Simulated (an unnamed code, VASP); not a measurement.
**YCuBP: VASP beside the unnamed code**

INCAR

```
SYSTEM = YCuBP
ALGO = Fast ; EDIFF = 1E-6
EDIFFG = -0.01 ; ENCUT = 600
GGA = PE ; IBRION = 2
ISIF = 3 ; ISMEAR = 0
LASPH = .True. ; LCHARG = .False.
LREAL = .False. ; LWAVE = .False.
NELM = 80 ; NSW = 100
PREC = Accurate ; SIGMA = 0.1
```

File KPOINTS:

```
k-points
0
Gamma
  12 12 10
  0 0 0
```

File POSCAR:

```
YCuBP
1.0
    3.7604823007      0.0000000000      0.0000000000
    0.0000000000      3.7604823007      0.0000000000
    0.0000000000      0.0000000000      5.1933210269
Y Cu B P
1 1 1 1
Direct
    0.0000000000      0.0000000000      0.5000000000
    0.0000000000      0.0000000000      0.0000000000
    0.5000000000      0.5000000000      0.0000000000
    0.5000000000      0.5000000000      0.5000000000
```

Input for the unnamed code:

```yaml
crystal:
  lattice:
    - [3.7604823007, 0.0, 0.0]
    - [0.0, 3.7604823007, 0.0]
    - [0.0, 0.0, 5.1933210269]
  atoms:
    - { symbol: "Y", position: [0.0, 0.0, 0.5] }
    - { symbol: Cu, position: [0.0, 0.0, 0.0] }
    - { symbol: B, position: [0.5, 0.5, 0.0] }
    - { symbol: P, position: [0.5, 0.5, 0.5] }
basis:
  ecutwfc: 420
kpoints:
  mp_grid: { grid: [12, 12, 10] }
hamiltonian:
  xc: pbe
scf:
  occupations: { method: gaussian, width: 0.1 }
output:
  forces: true
  stress: true
  eigenvalues: true
relax:
  adjacent_minimum: "off"
  f_tol: 0.01
  max_steps: 80
  cell: { stress_tol: 0.05 }
```

Alike in both runs: task relaxation of cell and atoms; functional PBE; k mesh 12 × 12 × 10; occupations gaussian, width 0.1 eV; no spin polarisation.

```csv
,VASP,unnamed code
version,VASP 6.6.1,unnamed code
potentials or method,"VASP PAW PBE potentials, release 64 (Y_sv, Cu, B, P)","scalar-relativistic, plane waves, PAW"
plane-wave cutoff (eV),600,420
valence electrons in the cell,30,38
```

VASP gave:

- gap on the k mesh at the Fermi level, each at its own relaxed structure (eV): none
- relaxed volume (Å³/atom): 18.46
- relaxed length of the cell vector where the two differ most in proportion (Å): 5.260

Which values does the unnamed code return?

gap on the k mesh at the Fermi level, each at its own relaxed structure (eV): none; relaxed volume (Å³/atom): 18.44; relaxed length of the cell vector where the two differ most in proportion (Å): 5.254.

A gap of «none» marks a metal or a gap that the smearing closes. VASP's potentials hold 30 valence electrons a cell and the unnamed code's 38, so a difference there can come from the potentials and not from the codes.

Run times:

- unnamed code: 95 s of wall time on 1 thread of an Arm Neoverse V1, started by `dft run input.yaml --threads 1 --pin off --max-ram 2048MiB --backend cpu --events-out ev --progress --plain --runs-dir out`.

Each time is that of a single run on a shared host, so it is rough. The unnamed code's time covers its whole relaxation, of 5 steps. The unnamed code was a development build.
